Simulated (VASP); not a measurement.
# ZnCdTeS4 (P222) in VASP: single point with PBE

Aim: the single point of ZnCdTeS4 with PBE.

Everything below comes from runs of VASP 6.6.1. Logs are shortened: lines on timing, memory, paths and dates and some standing lists are left out, and cuts for length are marked.

**1. The cell of the first run**

Symmetry: P222, No. 16, orthorhombic system. The conventional cell has a = 5.633 Å, b = 5.677 Å, c = 5.803 Å, α = 90.00°, β = 90.00°, γ = 90.00°. Zn (site symmetry 222) has 4 S at 2.38 Å within 3.2 Å. Cd (site symmetry 222) has 4 S at 2.56 Å within 3.4 Å. Within 3.4 Å of Te (site symmetry 222) lie 4 S at 2.59 Å. Within 3.2 Å of S (site symmetry 1) lie 1 Zn at 2.38 Å and 1 Cd at 2.56 Å and 1 Te at 2.59 Å.

**2. Single point, PBE**

INCAR reads:

```
SYSTEM = ZnCdTeS4
ALGO = Normal
EDIFF = 1E-6
ENCUT = 500
GGA = PE
GGA_COMPAT = .False.
ISIF = 2
ISMEAR = 0
LASPH = .True.
LCHARG = .False.
LREAL = .False.
LWAVE = .False.
NBANDS = 36
NELM = 120
PREC = Accurate
SIGMA = 0.15
```

KPOINTS reads:

```
k-points
0
Gamma
  2 2 2
  0 0 0
```

POSCAR reads:

```
ZnCdTeS4
1.0
    5.6772306055      0.0000000000      0.0000000000
    0.0000000000      5.6326138816      0.0000000000
    0.0000000000      0.0000000000      5.8033328260
Zn Cd Te S
1 1 1 4
Direct
    0.5000000000      0.5000000000      0.0000000000
    0.5000000000      0.0000000000      0.5000000000
    0.0000000000      0.0000000000      0.0000000000
    0.7494264471      0.7184940225      0.2536487183
    0.2505735529      0.2815059775      0.2536487183
    0.7494264471      0.2815059775      0.7463512817
    0.2505735529      0.7184940225      0.7463512817
```

Potentials or basis: VASP PAW PBE potentials, release 64 (Zn, Cd, Te, S).

Run with:

```bash
> cat potpaw_PBE.64/Zn/POTCAR potpaw_PBE.64/Cd/POTCAR potpaw_PBE.64/Te/POTCAR potpaw_PBE.64/S/POTCAR > POTCAR
> mpirun -np 1 vasp_std > vasp.out
```

OUTCAR:

```text
SYSTEM = ZnCdTeS4
   EDIFF = 1E-6
   ENCUT = 500
   GGA = PE
   ISIF = 2
   ISMEAR = 0
   LASPH = .True.
   LREAL = .False.
   NELM = 120
   PREC = Accurate

 ion  position               nearest neighbor table
   1  0.500  0.500  0.000-   4 2.38   5 2.38   6 2.38   7 2.38
   2  0.500  0.000  0.500-   4 2.56   5 2.56   6 2.56   7 2.56
   3  0.000  0.000  0.000-   4 2.59   5 2.59   6 2.59   7 2.59
   4  0.749  0.718  0.254-   1 2.38   2 2.56   3 2.59
   5  0.251  0.282  0.254-   1 2.38   2 2.56   3 2.59
   6  0.749  0.282  0.746-   1 2.38   2 2.56   3 2.59
   7  0.251  0.718  0.746-   1 2.38   2 2.56   3 2.59

  LATTYP: Found a simple orthorhombic cell.
 ALAT       =     5.6326138816
 B/A-ratio  =     1.0079211401
 C/A-ratio  =     1.0303090089

  Lattice vectors:

 A1 = (   0.0000000000,  -5.6326138816,   0.0000000000)
 A2 = (   5.6772306055,   0.0000000000,   0.0000000000)
 A3 = (   0.0000000000,   0.0000000000,   5.8033328260)

Analysis of symmetry for initial positions (statically):
=====================================================================
 Subroutine PRICEL returns:
 Original cell was already a primitive cell.

 Routine SETGRP: Setting up the symmetry group for a
 simple orthorhombic supercell.

 Subroutine GETGRP returns: Found  4 space group operations
 (whereof  4 operations were pure point group operations)
 out of a pool of  8 trial point group operations.

The static configuration has the point symmetry D_2 .

Analysis of symmetry for dynamics (positions and initial velocities):
=====================================================================
 Subroutine PRICEL returns:
 Original cell was already a primitive cell.

 Routine SETGRP: Setting up the symmetry group for a
 simple orthorhombic supercell.

 Subroutine GETGRP returns: Found  4 space group operations
 (whereof  4 operations were pure point group operations)
 out of a pool of  8 trial point group operations.

The dynamic configuration has the point symmetry D_2 .

 Subroutine INISYM returns: Found  4 space group operations
 (whereof  4 operations are pure point group operations),
 and found     1 'primitive' translations

----------------------------------------------------------------------------------------

                                     Primitive cell

  volume of cell :     185.5769

  direct lattice vectors                    reciprocal lattice vectors
     5.677230606  0.000000000  0.000000000     0.176142220  0.000000000  0.000000000
     0.000000000  5.632613882  0.000000000     0.000000000  0.177537467  0.000000000
     0.000000000  0.000000000  5.803332826     0.000000000  0.000000000  0.172314777

  length of vectors
     5.677230606  5.632613882  5.803332826     0.176142220  0.177537467  0.172314777

  position of ions in fractional coordinates (direct lattice)
     0.500000000  0.500000000  0.000000000
     0.500000000  0.000000000  0.500000000
     0.000000000  0.000000000  0.000000000
     0.749426447  0.718494023  0.253648718
     0.250573553  0.281505977  0.253648718
     0.749426447  0.281505977  0.746351282
     0.250573553  0.718494023  0.746351282

  ion indices of the primitive-cell ions
   primitive index   ion index
                 1           1
                 2           2
                 3           3
                 4           4
                 5           5
                 6           6
                 7           7

----------------------------------------------------------------------------------------

 KPOINTS: k-points

Automatic generation of k-mesh.
 Grid dimensions read from file:
 generate k-points for:    2    2    2

 Generating k-lattice:

  Cartesian coordinates                     Fractional coordinates (reciprocal lattice)
     0.088071110  0.000000000  0.000000000     0.500000000  0.000000000  0.000000000
     0.000000000  0.088768733  0.000000000     0.000000000  0.500000000  0.000000000
     0.000000000  0.000000000  0.086157388     0.000000000  0.000000000  0.500000000

  Length of vectors
     0.088071110  0.088768733  0.086157388

  Shift w.r.t. Gamma in fractional coordinates (k-lattice)
     0.000000000  0.000000000  0.000000000

 Subroutine IBZKPT returns following result:
 ===========================================

 Found      8 irreducible k-points:

 Following reciprocal coordinates:
            Coordinates               Weight
  0.000000  0.000000  0.000000      1.000000
  0.500000  0.000000  0.000000      1.000000
  0.000000  0.500000  0.000000      1.000000
  0.500000  0.500000  0.000000      1.000000
  0.000000  0.000000  0.500000      1.000000
  0.500000  0.000000  0.500000      1.000000
  0.000000  0.500000  0.500000      1.000000
  0.500000  0.500000  0.500000      1.000000
   k-points           NKPTS =      8   k-points in BZ     NKDIM =      8   number of bands    NBANDS=     36
   number of dos      NEDOS =    301   number of ions     NIONS =      7
   total plane-waves  NPLWV =  74088
   dimension x,y,z NGX =    42 NGY =   42 NGZ =   42
   dimension x,y,z NGXF=    84 NGYF=   84 NGZF=   84
   ions per type =               1   1   1   4
   NGX,Y,Z   is equivalent  to a cutoff of  12.30, 12.40, 12.03 a.u.
   NGXF,Y,Z  is equivalent  to a cutoff of  24.60, 24.79, 24.06 a.u.
 SYSTEM =  ZnCdTeS4
   PREC   = accura    normal or accurate (medium, high low for compatibility)
   ISTART =      0    job   : 0-new  1-cont  2-samecut
   ICHARG =      2    charge: 1-file 2-atom 10-const
   ISPIN  =      1    spin polarized calculation?
   LNONCOLLINEAR =      F non collinear calculations
   LSORBIT =      F    spin-orbit coupling
   LASPH  =      T    aspherical Exc in radial PAW
   ENCUT  =  500.0 eV  36.75 Ry    6.06 a.u.  10.35 10.27 10.58*2*pi/ulx,y,z
   NELM   =    120;   NELMIN=  2; NELMDL= -5     # of ELM steps
   EDIFF  = 0.1E-05   stopping-criterion for ELM
   LREAL  =      F    real-space projection
   EDIFFG = 0.1E-04   stopping-criterion for IOM
   NSW    =      0    number of steps for IOM
   IBRION =     -1    ionic relax: 0-MD 1-quasi-New 2-CG
   NFREE  =      0    steps in history (QN), initial steepest desc. (CG)
   ISIF   =      2    stress and relaxation
   ISYM   =      2    0-nonsym 1-usesym 2-fastsym
   POTIM  = 0.5000    time-step for ionic-motion
   TEBEG  =    0.0;   TEEND  =   0.0 temperature during run
   PSTRESS=    0.0 pullay stress
   NELECT =      54.0000    total number of electrons
   NUPDOWN=      -1.0000    fix difference up-down
   EMIN   =  10.00;   EMAX   =-10.00  energy-range for DOS
   EFERMI =   0.00;   METHOD = LEGACY
   ISMEAR =     0;   SIGMA  =   0.15  broadening in eV -4-tet -1-fermi 0-gaus
   EFERMI_NEDOS =   21; number of points for ismear=-14 and -15
   IALGO  =     38    algorithm
   IMIX   =      4    mixing-type and parameters
     AMIX     =   0.40;   BMIX     =  1.00
     AMIX_MAG =   1.60;   BMIX_MAG =  1.00
  volume/ion in A,a.u.               =      26.51       178.90
  Fermi-wavevector in a.u.,A,eV,Ry     =   1.084838  2.050046 16.012326  1.176873
  Thomas-Fermi vector in A             =   2.220937
   LORBIT       =      0    0 simple, 1 ext, 2 COOP (PROOUT), +10 PAW based schemes
   GGA     = PE    functional components
   LHFCALC =     F    Hartree Fock is set to
   AEXX    =    0.0000 exact exchange contribution
   IVDW    =     0    specifies the selected vdW correction
   LEPSILON=     F    determine dielectric tensor
   LRPA    =     F    only Hartree local field effects (RPA)
 non-spin polarized calculation
 Gauss-broadening in eV      SIGMA  =   0.15
  energy-cutoff  :      500.00
  volume of cell :      185.58
 maximum number of plane-waves:      4754
 NGX is ok and might be reduce to    42

 number of electron      53.9999996 magnetization

 Free energy of the ion-electron system (eV)
  ---------------------------------------------------
  ext. energy  EPLUGINS =         0.00000000
  ---------------------------------------------------
  free energy    TOTEN  =       -22.69073942 eV

  energy without entropy =      -22.68358672  energy(sigma->0) =      -22.68716307

 E-fermi :   2.7587     XC(G=0):  -8.6977

 val. band max:        2.5901866943   @ k =   0.0000   0.5000   0.0000
 cond. band min:       2.9242443023   @ k =   0.0000   0.0000   0.5000
 fundamental gap:      0.3340576080
 Fermi energy:         2.7587334402

 k-point     1 :       0.0000    0.0000    0.0000
  band No.  band energies     occupation
      1     -11.6065      2.00000
      2      -9.7028      2.00000
      3      -9.6749      2.00000
      4      -9.6586      2.00000
      5      -8.1104      2.00000
      6      -5.5282      2.00000
[... 28 lines left out ...]
     35       7.5505      0.00000
     36       7.7748      0.00000

 k-point     2 :       0.5000    0.0000    0.0000
  band No.  band energies     occupation
      1     -11.4104      2.00000
      2     -10.1443      2.00000
      3      -9.6899      2.00000
      4      -9.6620      2.00000
      5      -7.8048      2.00000
      6      -5.5330      2.00000
[... 28 lines left out ...]
     35       7.9894      0.00000
     36       9.1202      0.00000

 k-point     3 :       0.0000    0.5000    0.0000
  band No.  band energies     occupation
      1     -11.3844      2.00000
      2     -10.1839      2.00000
      3      -9.6893      2.00000
      4      -9.6750      2.00000
      5      -7.7190      2.00000
      6      -5.5679      2.00000
[... 28 lines left out ...]
     35       8.0763      0.00000
     36       8.9453      0.00000
[... 118 lines left out ...]
 k-point     7 :       0.0000    0.5000    0.5000
  band No.  band energies     occupation
      1     -11.3110      2.00000
      2     -10.0406      2.00000
      3      -9.8404      2.00000
      4      -9.7849      2.00000
      5      -7.7646      2.00000
      6      -5.5376      2.00000
[... 28 lines left out ...]
     35       8.3720      0.00000
     36       8.5994      0.00000

 k-point     8 :       0.5000    0.5000    0.5000
  band No.  band energies     occupation
      1     -11.2893      2.00000
      2      -9.9373      2.00000
      3      -9.8472      2.00000
      4      -9.7901      2.00000
      5      -7.8895      2.00000
      6      -5.5280      2.00000
[... 28 lines left out ...]
     35       8.7530      0.00000
     36       8.8353      0.00000

------------------------ aborting loop because EDIFF is reached ----------------------------------------

  FORCE on cell =-STRESS in cart. coord.  units (eV):
  Direction    XX          YY          ZZ          XY          YZ          ZX
  --------------------------------------------------------------------------------------
  -------------------------------------------------------------------------------------
  Total        0.1864599      0.0670798      0.6934082      0.0000000      0.0000000      0.0000000
  in kB        1.6098008      0.5791331      5.9865352      0.0000000      0.0000000      0.0000000
  external PRESSURE =       2.7251564 kB  Pullay stress =       0.0000000 kB

 VOLUME and BASIS-vectors are now :
 -----------------------------------------------------------------------------
  energy-cutoff  :      500.00
  volume of cell :      185.58
      direct lattice vectors                 reciprocal lattice vectors
     5.677230606  0.000000000  0.000000000     0.176142220  0.000000000  0.000000000
     0.000000000  5.632613882  0.000000000     0.000000000  0.177537467  0.000000000
     0.000000000  0.000000000  5.803332826     0.000000000  0.000000000  0.172314777

 POSITION                                       TOTAL-FORCE (eV/Angst)
 -----------------------------------------------------------------------------------
      2.83862      2.81631      0.00000         0.000000      0.000000      0.000000
      2.83862      0.00000      2.90167         0.000000      0.000000      0.000000
      0.00000      0.00000      0.00000         0.000000      0.000000      0.000000
      4.25467      4.04700      1.47201         0.092273     -0.043587     -0.041466
      1.42256      1.58561      1.47201        -0.092273      0.043587     -0.041466
      4.25467      1.58561      4.33132         0.092273      0.043587      0.041466
      1.42256      4.04700      4.33132        -0.092273     -0.043587      0.041466
 -----------------------------------------------------------------------------------
    total drift:                               -0.000000      0.000000     -0.000000

  FREE ENERGIE OF THE ION-ELECTRON SYSTEM (eV)
  ---------------------------------------------------
  free  energy   TOTEN  =       -22.6907394193 eV

  energy  without entropy=      -22.6835867225  energy(sigma->0) =      -22.68716307
```

Wall time 72 s (1 thread of Intel Xeon 8481C, shared host); peak memory 0.28 GiB.

What came out:

```yaml
Free_energy: -22.6907 eV
Pressure: 0.3 GPa
Largest_force: 0.110 eV/Å
Band_gap_on_the_k_mesh: 0.33 eV (least direct gap 0.58 eV)
```

Forces in eV/Å, atoms in the order of the input:
```
Zn   0.000  0.000  0.000
Cd   0.000  0.000  0.000
Te   0.000  0.000  0.000
S    0.092 -0.044 -0.041
S   -0.092  0.044 -0.041
S    0.092  0.044  0.041
S   -0.092 -0.044  0.041
```

Stress tensor (GPa, compression positive):
```
0.16 0.00 0.00
0.00 0.06 0.00
0.00 0.00 0.60
```

Caveat: the k points lie up to 0.56 Å⁻¹ apart; spin-orbit coupling is left out, which moves the levels of the heavy elements.
